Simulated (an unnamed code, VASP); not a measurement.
Te2Mo: VASP beside the unnamed code

```
Te Mo
1.0
     3.40180    0.00000    0.00000
    -1.70090    2.94605    0.00000
     0.00000    0.00000   21.62000
Te Mo
2 1
Cartesian
  1.7009 0.9820 7.3088
  1.7009 0.9820 10.9534
  0.0000 1.9640 9.1294
```

Alike in both runs: task single point; functional LDA; k mesh 12 × 12 × 1; occupations gaussian, width 0.04 eV; no spin polarisation.

```csv
,VASP,unnamed code
version,VASP 6.6.1,unnamed code
potentials or method,"VASP PAW LDA potentials, release 64 (Te, Mo_sv), cutoff 400 eV","scalar-relativistic, plane waves, PAW"
valence electrons in the cell,26,46
```

```tsv
	VASP	unnamed code	unnamed code less VASP
gap on the k mesh at the Fermi level (eV)	1.21	1.21	+0.004
least direct gap on the mesh (eV)	1.42	1.42	-0.001
rms of the force components (eV/Å)	0.024	0.019	-0.0054
```

The unnamed code warns that its potentials were made for another functional, while VASP's fit it. LDA's correlation is that of Perdew and Zunger in VASP and of Perdew and Wang (1992) in the unnamed code. VASP's potentials hold 26 valence electrons a cell and the unnamed code's 46, so a difference there can come from the potentials and not from the codes. The unnamed code's warnings: xc potential rough in thin density.

Spin-orbit coupling is off throughout.

Cost of the runs:

|  | VASP | unnamed code |
| --- | --- | --- |
| wall time | not given | 6.6 s |
| run on | 1 core | 2 threads |
| processor | Intel Xeon 6975P-C (Granite Rapids) | Arm Neoverse V2 |
| launch command | `mpirun -np 1 vasp_std > vasp.out` | `dft run input.yaml --threads 2 --pin off --max-ram 5120MiB --backend cpu --events-out ev --progress --plain --runs-dir out` |

Each run was timed once on a shared host, so it is rough. A run may also have computed things that aren't shown. The unnamed code was a development build. These times show the scale of the cost.
